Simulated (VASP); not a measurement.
Wanted: the native input for a VASP 6.6.1 run.

```yaml
Task: single point
Functional: PBE
Potentials_or_basis: VASP PAW PBE potentials, release 64 (C, F)
Cutoff: 520 eV
k_mesh: 2 × 2 × 1
Occupations: gaussian, width 0.05 eV
Spin: collinear spin, zero start
Starting_moments: "[0.0, 0.0, 0.0, 0.0, 0.0, 0.0, 0.0, 0.0, 0.0, 0.0, 0.0, 0.0, 0.0, 0.0, 0.0, 0.0, 0.0, 0.0, 0.0] μB"
Dipole_correction: no
Further_INCAR_settings: ALGO = Normal; EDIFF = 1e-06; NBANDS = 58; NELMDL = -8
```

The structure of C18F lies in POSCAR:

```
C18F
1.0
    7.3980000000      0.0000000000      0.0000000000
   -3.6990000000      6.4068560000      0.0000000000
    0.0000000000      0.0000000000     13.0000000000
C F
18 1
Direct
    0.0079587716      0.0096655832      0.0720972308
    0.2285078748      0.1186018540      0.0774654615
    0.0077990334      0.3428538116      0.0721524615
    0.2283936536      0.4547427006      0.0776058462
    0.0071373917      0.6758854889      0.0684776154
    0.2292275356      0.7870295508      0.0688211538
    0.3400830716      0.0096354593      0.0720489231
    0.5628940340      0.1200765243      0.0730726154
    0.3407627405      0.3427993387      0.1025273077
    0.5648269536      0.4547761024      0.0772623077
    0.3401404062      0.6753210935      0.0721417692
    0.5629177420      0.7874626806      0.0731143846
    0.6738123377      0.0092543051      0.0726132308
    0.8955552673      0.1200751195      0.0731572308
    0.6734994721      0.3428534994      0.0719461538
    0.8961505192      0.4538655153      0.0687689231
    0.6735947541      0.6753619872      0.0719829231
    0.8962087573      0.7870579579      0.0687586154
    0.3420250039      0.3428956418      0.2236785385
```

The input as run:

INCAR

```
SYSTEM = C18F
PREC     = Accurate       ! precision mode
ENCUT    = 520            ! plane-wave cutoff, eV
EDIFF    = 1E-6           ! SCF threshold, eV
ISMEAR   = 0              ! smearing method
SIGMA    = 0.05           ! smearing width, eV
LREAL    = .FALSE.        ! projectors in reciprocal space
LASPH    = .TRUE.         ! aspherical terms in the spheres
NELM     = 200            ! most SCF steps
ALGO     = Normal         ! electronic algorithm
ISIF     = 2              ! what is computed and relaxed
LWAVE    = .FALSE.        ! write WAVECAR
LCHARG   = .FALSE.        ! write CHGCAR
ISPIN    = 2              ! spin polarisation
MAGMOM   = 0 0 0 0 0 0 0 0 0 0 0 0 0 0 0 0 0 0 0 ! initial moments
LORBIT   = 11             ! projections on sites
GGA      = PE             ! functional
NBANDS   = 58             ! bands
GGA_COMPAT= .FALSE.      
NELMDL   = -8
```

KPOINTS

```
Automatic mesh
0
G
  2 2 1
  0 0 0
```

Potentials or basis: VASP PAW PBE potentials, release 64 (C, F).

Command:

```console
$ cat potpaw_PBE.64/C/POTCAR potpaw_PBE.64/F/POTCAR > POTCAR
$ mpirun -np 1 vasp_std > vasp.out
```

It gave:

* Largest force: 0.111 eV/Å
* Net moment: 0.00 μB per cell
* Valence electrons inside the program's atomic spheres: C 2.64, 2.65, 2.51 (each value once); F 6.04

Caveat: the k points lie up to 0.49 Å⁻¹ apart; there is no dipole correction, which matters where the two faces differ; no moment was typed at the start, so none could form.

Wall time 23 min on 1 thread of Intel Xeon 8259CL, on a shared host, peak memory 0.95 GiB.
